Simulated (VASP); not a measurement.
Wanted: the native input for a VASP 6.6.1 run.

- Task: single point
- Functional: PBE
- Dispersion: D3(BJ)
- Potentials or basis: VASP PAW PBE potentials, release 64 (Mg, Se)
- Cutoff: 520 eV
- k mesh: 6 × 6 × 1
- Occupations: gaussian, width 0.02 eV
- Spin: no spin polarisation
- Dipole correction: yes
- Further INCAR settings: ALGO = Normal; EDIFF = 1e-06; NBANDS = 11; NELMDL = -8

The structure of MgSe lies in POSCAR:

```
MgSe
1.0
    4.1940000000      0.0000000000      0.0000000000
   -2.0970000000      3.6321105435      0.0000000000
    0.0000000000      0.0000000000     28.0000000000
Mg Se
1 1
Direct
    0.3333333333      0.6666666667      0.5076607143
    0.6666666667      0.3333333333      0.4923392857
```

The input as run:

INCAR

```
SYSTEM = MgSe
PREC     = Accurate       ! precision mode
ENCUT    = 520            ! plane-wave cutoff, eV
EDIFF    = 1E-6           ! SCF threshold, eV
ISMEAR   = 0              ! smearing method
SIGMA    = 0.02           ! smearing width, eV
LREAL    = .FALSE.        ! projectors in reciprocal space
LASPH    = .TRUE.         ! aspherical terms in the spheres
NELM     = 120            ! most SCF steps
ALGO     = Normal         ! electronic algorithm
ISIF     = 2              ! what is computed and relaxed
LWAVE    = .FALSE.        ! write WAVECAR
LCHARG   = .TRUE.         ! write CHGCAR
LDIPOL   = .TRUE.       
IDIPOL   = 3            
DIPOL    = 0.5 0.5 0.500
GGA      = PE             ! functional
IVDW     = 12             ! dispersion correction
LELF     = .TRUE.         ! ELF
LVHAR    = .TRUE.       
LVACPOTAV= .TRUE.       
NBANDS   = 11             ! bands
GGA_COMPAT= .FALSE.      
NELMDL   = -8
```

KPOINTS

```
Automatic mesh
0
G
  6 6 1
  0 0 0
```

Potentials or basis: VASP PAW PBE potentials, release 64 (Mg, Se).

The run is started by

```bash
$ cat potpaw_PBE.64/Mg/POTCAR potpaw_PBE.64/Se/POTCAR > POTCAR
$ mpirun -np 1 vasp_std > vasp.out
```

It gave:

* Largest force: 0.199 eV/Å
* Band gap on the k mesh: 2.90 eV (least direct gap 3.13 eV)
* Dispersion energy per atom: -0.127 eV

Run time: 120 s on 1 thread of Intel Xeon 8481C (shared host), peak memory 0.49 GiB.
